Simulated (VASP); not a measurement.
# AlGaN2 (P3m1) in VASP: G0W0 quasiparticle levels with r2SCAN

Aim: the G0W0 quasiparticle levels of AlGaN2 with r2SCAN.

All numbers are computed with VASP 6.6.1; they aren't measurements. Logs are shortened: lines on timing, memory, paths and dates and some standing lists are left out, and cuts for length are marked.

**1. The cell of the first run**

It takes space group P3m1 (No. 156, trigonal). The conventional cell has a = 3.143 Å, b = 3.143 Å, c = 5.093 Å, α = 90.00°, β = 90.00°, γ = 120.00°. Al (site symmetry 3m) has 4 N at 1.89 to 1.90 Å within 2.5 Å. Within 2.6 Å of Ga (site symmetry 3m) lie 4 N at 1.93 to 1.96 Å. N (site symmetry 3m) has 1 Al at 1.89 Å and 3 Ga at 1.93 Å within 2.5 Å. Within 2.5 Å of N (site symmetry 3m) lie 3 Al at 1.90 Å and 1 Ga at 1.96 Å.

**2. G0W0 quasiparticle levels, r2SCAN**

The input, POSCAR:

```
AlGaN2
1.0
    3.1434252277      0.0000000000      0.0000000000
   -1.5717126138      2.7222861021      0.0000000000
    0.0000000000      0.0000000000      5.0929780128
Al Ga N
1 1 2
Direct
    0.3333333333      0.6666666667     -0.0027286699
    0.6666666667      0.3333333333      0.4992736219
    0.3333333333      0.6666666667      0.3690348424
    0.6666666667      0.3333333333      0.8844202056
```

The input, INCAR.step1:

```
SYSTEM = AlGaN2
  PREC = Accurate
  ENCUT = 500
  EDIFF = 1E-8
  ISMEAR = 0
  SIGMA = 0.01
  LREAL = .FALSE.
  LASPH = .TRUE.
  NELM = 100
  ALGO = Normal
  LWAVE = .TRUE.
  LCHARG = .FALSE.
  METAGGA = R2SCAN
  LMIXTAU = .TRUE.
```

The input, INCAR.step2:

```
SYSTEM = AlGaN2
  PREC = Accurate
  ENCUT = 500
  EDIFF = 1E-8
  ISMEAR = 0
  SIGMA = 0.01
  LREAL = .FALSE.
  LASPH = .TRUE.
  NELM = 1
  ALGO = Exact
  LWAVE = .TRUE.
  LCHARG = .FALSE.
  METAGGA = R2SCAN
  LMIXTAU = .TRUE.
  NBANDS = 176
  LOPTICS = .TRUE.
  ISTART = 1
```

The input, INCAR.step3:

```
SYSTEM = AlGaN2
  PREC = Accurate
  ENCUT = 500
  EDIFF = 1E-8
  ISMEAR = 0
  SIGMA = 0.01
  LREAL = .FALSE.
  LASPH = .TRUE.
  ALGO = EVGW0
  LWAVE = .FALSE.
  LCHARG = .FALSE.
  METAGGA = R2SCAN
  LMIXTAU = .TRUE.
  NELMGW = 1
  NBANDS = 176
  ENCUTGW = 140.0
  NOMEGA = 96
  PRECFOCK = Fast
  ISTART = 1
  NBANDSGW = 21
  OMEGAMAX = 20
```

The input, KPOINTS:

```
regular mesh
0
G
  6 6 4
  0 0 0
```

Potentials or basis: VASP PAW PBE potentials, release 64 (Al_GW, Ga_d_GW, N_GW).

Run with:

```
$ cat potpaw_PBE.64/Al_GW/POTCAR potpaw_PBE.64/Ga_d_GW/POTCAR potpaw_PBE.64/N_GW/POTCAR > POTCAR
$ cp INCAR.step1 INCAR
$ mpirun -np 1 vasp_std > vasp.out
$ cp INCAR.step2 INCAR
$ mpirun -np 1 vasp_std > vasp.out
$ cp INCAR.step3 INCAR
$ mpirun -np 1 vasp_std > vasp.out
```

OUTCAR:

```text
SYSTEM = AlGaN2
   PREC = Accurate
   ENCUT = 500
   EDIFF = 1E-8
   ISMEAR = 0
   LREAL = .FALSE.
   LASPH = .TRUE.
   METAGGA = R2SCAN
   NELMGW = 1
   ENCUTGW = 140.0
   PRECFOCK = Fast
   ISTART = 1

 ion  position               nearest neighbor table
   1  0.333  0.667  0.997-   3 1.89   4 1.90   4 1.90   4 1.90
   2  0.667  0.333  0.499-   3 1.93   3 1.93   3 1.93   4 1.96
   3  0.333  0.667  0.369-   1 1.89   2 1.93   2 1.93   2 1.93
   4  0.667  0.333  0.884-   1 1.90   1 1.90   1 1.90   2 1.96

  LATTYP: Found a hexagonal cell.
 ALAT       =     3.1434252277
 C/A-ratio  =     1.6202001460

  Lattice vectors:

 A1 = (   3.1434252277,   0.0000000000,   0.0000000000)
 A2 = (  -1.5717126138,   2.7222861021,   0.0000000000)
 A3 = (   0.0000000000,   0.0000000000,   5.0929780128)

Analysis of symmetry for initial positions (statically):
=====================================================================
 Subroutine PRICEL returns:
 Original cell was already a primitive cell.

 Routine SETGRP: Setting up the symmetry group for a
 hexagonal supercell.

 Subroutine GETGRP returns: Found  6 space group operations
 (whereof  6 operations were pure point group operations)
 out of a pool of 24 trial point group operations.

The static configuration has the point symmetry C_3v.

Analysis of symmetry for dynamics (positions and initial velocities):
=====================================================================
 Subroutine PRICEL returns:
 Original cell was already a primitive cell.

 Routine SETGRP: Setting up the symmetry group for a
 hexagonal supercell.

 Subroutine GETGRP returns: Found  6 space group operations
 (whereof  6 operations were pure point group operations)
 out of a pool of 24 trial point group operations.

The dynamic configuration has the point symmetry C_3v.

 Subroutine INISYM returns: Found  6 space group operations
 (whereof  6 operations are pure point group operations),
 and found     1 'primitive' translations

----------------------------------------------------------------------------------------

                                     Primitive cell

  volume of cell :      43.5822

  direct lattice vectors                    reciprocal lattice vectors
     3.143425228  0.000000000  0.000000000     0.318124316  0.183669159  0.000000000
    -1.571712614  2.722286102  0.000000000     0.000000000  0.367338319  0.000000000
     0.000000000  0.000000000  5.092978013     0.000000000  0.000000000  0.196348776

  length of vectors
     3.143425228  3.143425228  5.092978013     0.367338319  0.367338319  0.196348776

  position of ions in fractional coordinates (direct lattice)
     0.333333333  0.666666667  0.997271330
     0.666666667  0.333333333  0.499273622
     0.333333333  0.666666667  0.369034842
     0.666666667  0.333333333  0.884420206

  ion indices of the primitive-cell ions
   primitive index   ion index
                 1           1
                 2           2
                 3           3
                 4           4

----------------------------------------------------------------------------------------

 KPOINTS: regular mesh

Automatic generation of k-mesh.
 Grid dimensions read from file:
 generate k-points for:    6    6    4

 Generating k-lattice:

  Cartesian coordinates                     Fractional coordinates (reciprocal lattice)
     0.053020719  0.030611527  0.000000000     0.166666667  0.000000000  0.000000000
     0.000000000  0.061223053  0.000000000     0.000000000  0.166666667  0.000000000
     0.000000000  0.000000000  0.049087194     0.000000000  0.000000000  0.250000000

  Length of vectors
     0.061223053  0.061223053  0.049087194

  Shift w.r.t. Gamma in fractional coordinates (k-lattice)
     0.000000000  0.000000000  0.000000000

 Subroutine IBZKPT returns following result:
 ===========================================

 Found     24 irreducible k-points:

 Following reciprocal coordinates:
            Coordinates               Weight
  0.000000  0.000000  0.000000      1.000000
  0.166667  0.000000  0.000000      6.000000
  0.333333 -0.000000  0.000000      6.000000
  0.500000 -0.000000  0.000000      3.000000
  0.166667  0.166667  0.000000      6.000000
  0.333333  0.166667  0.000000     12.000000
[... 16 lines left out ...]
  0.333333  0.166667  0.500000     12.000000
  0.333333  0.333333  0.500000      2.000000
   k-points           NKPTS =     24   k-points in BZ     NKDIM =    144   number of bands    NBANDS=    176
   number of dos      NEDOS =    301   number of ions     NIONS =      4
   total plane-waves  NPLWV =  23040
   dimension x,y,z NGX =    24 NGY =   24 NGZ =   40
   dimension x,y,z NGXF=    48 NGYF=   48 NGZF=   80
   ions per type =               1   1   2
   NGX,Y,Z   is equivalent  to a cutoff of  12.69, 12.69, 13.06 a.u.
   NGXF,Y,Z  is equivalent  to a cutoff of  25.39, 25.39, 26.11 a.u.
 SYSTEM =  AlGaN2
   PREC   = accura    normal or accurate (medium, high low for compatibility)
   ISTART =      1    job   : 0-new  1-cont  2-samecut
   ICHARG =      0    charge: 1-file 2-atom 10-const
   ISPIN  =      1    spin polarized calculation?
   LNONCOLLINEAR =      F non collinear calculations
   LSORBIT =      F    spin-orbit coupling
   LASPH  =      T    aspherical Exc in radial PAW
   ENCUT  =  500.0 eV  36.75 Ry    6.06 a.u.   5.73  5.73  9.29*2*pi/ulx,y,z
   NELM   =     60;   NELMIN=  2; NELMDL=  0     # of ELM steps
   EDIFF  = 0.1E-07   stopping-criterion for ELM
   LREAL  =      F    real-space projection
   EDIFFG = 0.1E-06   stopping-criterion for IOM
   NSW    =      0    number of steps for IOM
   IBRION =     -1    ionic relax: 0-MD 1-quasi-New 2-CG
   NFREE  =      0    steps in history (QN), initial steepest desc. (CG)
   ISIF   =      0    stress and relaxation
   ISYM   =      3    0-nonsym 1-usesym 2-fastsym
   POTIM  = 0.5000    time-step for ionic-motion
   TEBEG  =    0.0;   TEEND  =   0.0 temperature during run
   PSTRESS=    0.0 pullay stress
   NELECT =      26.0000    total number of electrons
   NUPDOWN=      -1.0000    fix difference up-down
   EMIN   =  10.00;   EMAX   =-10.00  energy-range for DOS
   EFERMI =   0.00;   METHOD = LEGACY
   ISMEAR =     0;   SIGMA  =   0.01  broadening in eV -4-tet -1-fermi 0-gaus
   EFERMI_NEDOS =   21; number of points for ismear=-14 and -15
   IALGO  =     38    algorithm
   IMIX   =      4    mixing-type and parameters
     AMIX     =   0.40;   BMIX     =  1.00
     AMIX_MAG =   1.60;   BMIX_MAG =  1.00
  volume/ion in A,a.u.               =      10.90        73.53
  Fermi-wavevector in a.u.,A,eV,Ry     =   1.378150  2.604325 25.841497  1.899296
  Thomas-Fermi vector in A             =   2.503238
   LORBIT       =      0    0 simple, 1 ext, 2 COOP (PROOUT), +10 PAW based schemes
   METAGGA = R2SCAN    functional components
   LHFCALC =     T    Hartree Fock is set to
   PRECFOCK=fast      Normal, Fast or Accurate (Low or Medium for compatibility)
   ENCUT4O =  -1.0   cutoff for four orbital integrals eV
   NKREDX  =     1    reduce k-point grid by
   NKREDY  =     1    reduce k-point grid by
   NKREDZ  =     1    reduce k-point grid by
   AEXX    =    1.0000 exact exchange contribution
   HFSCREEN=    0.0000 screening length (either q_TF or 0.3 A-1)
   HFSCREENC=   0.0000 screening length for correlation (either q_TF or 0.3 A-1)
   ENCUTFOCK=  -1.0 apply spherical cutoff to Coloumb kernel
   IVDW    =     0    specifies the selected vdW correction
   LEPSILON=     F    determine dielectric tensor
   LRPA    =     F    only Hartree local field effects (RPA)
   LRPAFORCE           =     F    calculate RPA forces
   ENCUTGW             = 140.0    cutoff for response function in eV
   ENCUTGWSOFT         = 112.0    soft cutoff for Coulomb kernel in GW response function in eV
   ENCUTLF             =  -1.0    cutoff for local field effects
   NELMGW              =     1    number of iterations in solving QP/BSE equation
   NELMHF              =     1    number of iterations in the inner HF iteration
   NKREDLFX            =     1    NKREDLFY  =   1   NKREDLFZ  =   1
 non-spin polarized calculation
 Gauss-broadening in eV      SIGMA  =   0.01
  energy-cutoff  :      500.00
  volume of cell :       43.58
 maximum number of plane-waves:      1128
 NGX is ok and might be reduce to    24
  NGX = 14; NGY = 14; NGZ = 24
   NGX = 11   NGY = 11   NGZ = 19
 maximum number of plane-waves:       174
 NGX is ok and might be reduce to    14

 QP shifts <psi_nk| G(iteration)W_0 |psi_nk>: iteration 1
 for sc-GW calculations column KS-energies equals QP-energies in previous step
 and V_xc(KS)=  KS-energies - (<T + V_ion + V_H > + <T+V_H+V_ion>^1  + <V_x>^1)

 k-point   1 :       0.0000    0.0000    0.0000
  band No.  KS-energies  QP-energies   sigma(KS)   V_xc(KS)     V^pw_x(r,r')   Z            occupation Imag(sigma)

      1     -11.5185     -12.1292     -17.0181     -16.1492     -24.9228       0.7029       2.0000       1.0359
      2     -10.1464     -11.2738     -20.5030     -18.9483     -28.6965       0.7251       2.0000       0.6935
      3      -8.5845     -11.1881     -26.0199     -22.5601     -34.9554       0.7525       2.0000       0.1411
      4      -8.5845     -11.1881     -26.0199     -22.5601     -34.9554       0.7525       2.0000       0.1411
      5      -8.2834     -10.9970     -26.3937     -22.8140     -35.3043       0.7580       2.0000       0.0962
      6      -8.2834     -10.9970     -26.3937     -22.8140     -35.3043       0.7580       2.0000       0.0962
[... 13 lines left out ...]
     20      18.0532      18.6577      -9.7979     -10.5511      -4.6549       0.8026       0.0000      -0.1021
     21      18.0532      18.6577      -9.7979     -10.5511      -4.6549       0.8026       0.0000      -0.1021

 k-point   2 :       0.1667    0.0000    0.0000
  band No.  KS-energies  QP-energies   sigma(KS)   V_xc(KS)     V^pw_x(r,r')   Z            occupation Imag(sigma)

      1     -11.2260     -11.8560     -17.3927     -16.5033     -25.3008       0.7084       2.0000       0.9999
      2     -10.0455     -11.2321     -20.8062     -19.1760     -29.0365       0.7279       2.0000       0.6648
      3      -8.5335     -11.1476     -26.0935     -22.6244     -35.0419       0.7535       2.0000       0.1410
      4      -8.5235     -11.1036     -25.8169     -22.3917     -34.7003       0.7533       2.0000       0.1518
      5      -8.3201     -11.0153     -26.2713     -22.7112     -35.1627       0.7571       2.0000       0.1021
      6      -8.2831     -10.9961     -26.3870     -22.8075     -35.2964       0.7579       2.0000       0.0957
[... 13 lines left out ...]
     20      17.9120      18.3822      -9.6288     -10.2136      -4.5520       0.8039       0.0000      -0.0987
     21      18.3762      18.8822      -9.5716     -10.2051      -4.3784       0.7988       0.0000      -0.1255
[... 508 lines left out ...]
      5      -8.2756     -10.9717     -26.3305     -22.7710     -35.2413       0.7574       2.0000       0.1038
      6      -7.9637     -10.0656     -24.3195     -21.5204     -32.8496       0.7509       2.0000       0.2987
[... 13 lines left out ...]
     20      18.6254      19.1160     -10.1055     -10.7268      -4.7494       0.7897       0.0000      -0.1377
     21      18.9977      19.5139     -10.7645     -11.4185      -5.2726       0.7893       0.0000      -0.1668

 k-point  24 :       0.3333    0.3333    0.5000
  band No.  KS-energies  QP-energies   sigma(KS)   V_xc(KS)     V^pw_x(r,r')   Z            occupation Imag(sigma)

      1     -10.2959     -11.5385     -21.3579     -19.6470     -29.7774       0.7263       2.0000       0.6099
      2      -9.4204     -10.5936     -21.0072     -19.4156     -29.1158       0.7371       2.0000       0.6549
      3      -8.4746     -11.1096     -26.1058     -22.6088     -35.0359       0.7535       2.0000       0.1353
      4      -8.3612     -11.0438     -26.1692     -22.6207     -35.0440       0.7560       2.0000       0.1053
      5      -8.3080     -11.0077     -26.3262     -22.7560     -35.2427       0.7562       2.0000       0.1022
      6      -7.8731      -9.8172     -23.8607     -21.2705     -32.2846       0.7506       2.0000       0.3410
[... 13 lines left out ...]
     20      18.8675      19.2344      -9.1933      -9.6497      -4.0853       0.8039       0.0000      -0.1252
     21      20.4960      20.7654      -9.6834     -10.0184      -4.4248       0.8038       0.0000      -0.1913
```

It took 73 min on 1 thread of AMD EPYC 7R13, shared host; peak memory 0.95 GiB.

What came out:

* Quasiparticle gap: 4.56 eV
* Least direct quasiparticle gap: 4.56 eV
* Band gap of the starting levels on the mesh: 3.39 eV
* Least direct gap of the starting levels on the mesh: 3.39 eV

Caveat: the k points lie up to 0.38 Å⁻¹ apart; bands, screening cutoff and mesh are small and nothing is extrapolated, so the quasiparticle values aren't converged.
